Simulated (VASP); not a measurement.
# TaN: single point with PBEsol

Crystal: TaN.

```xyz
2
Lattice="2.7233 0.0000 0.0000 0.0000 2.7233 0.0000 0.0000 0.0000 2.7233" Properties=species:S:1:pos:R:3 pbc="T T T"
Ta    0.0000    0.0000    0.0000
N     1.3616    1.3616    1.3616
```

| Item | Value |
| --- | --- |
| Program | VASP 6.6.1 |
| Task | single point |
| Functional | PBEsol |
| Potentials or basis | VASP PAW PBE potentials, release 64 (Ta_pv, N) |
| Cutoff | 600 eV |
| k mesh | 9 × 9 × 9 |
| Occupations | fermi-dirac, width 0.05 eV |
| Spin | no spin polarisation |

```json
{
 "Pressure": "0.8 GPa",
 "Band gap on the k mesh": "zero (bands 8 and 9 overlap by 7.69 eV)"
}
```

Levels at points of the mesh, in eV from the Fermi level:
```csv
k point,band 4,band 5,band 6,band 7,band 8,band 9,band 10,band 11,band 12,band 13
"(0.00, 0.00, 0.00)",-17.97,-4.42,-4.42,-2.21,-2.21,-2.21,3.12,4.55,4.55,4.55
```

Run time: 9.3 s on 1 thread of Intel Xeon 8481C (shared host), peak memory 0.15 GiB.

Caveat: the PAW data sets were made with another functional, which shifts forces and pressure a little; spin-orbit coupling is left out, which moves the levels of the heavy elements.
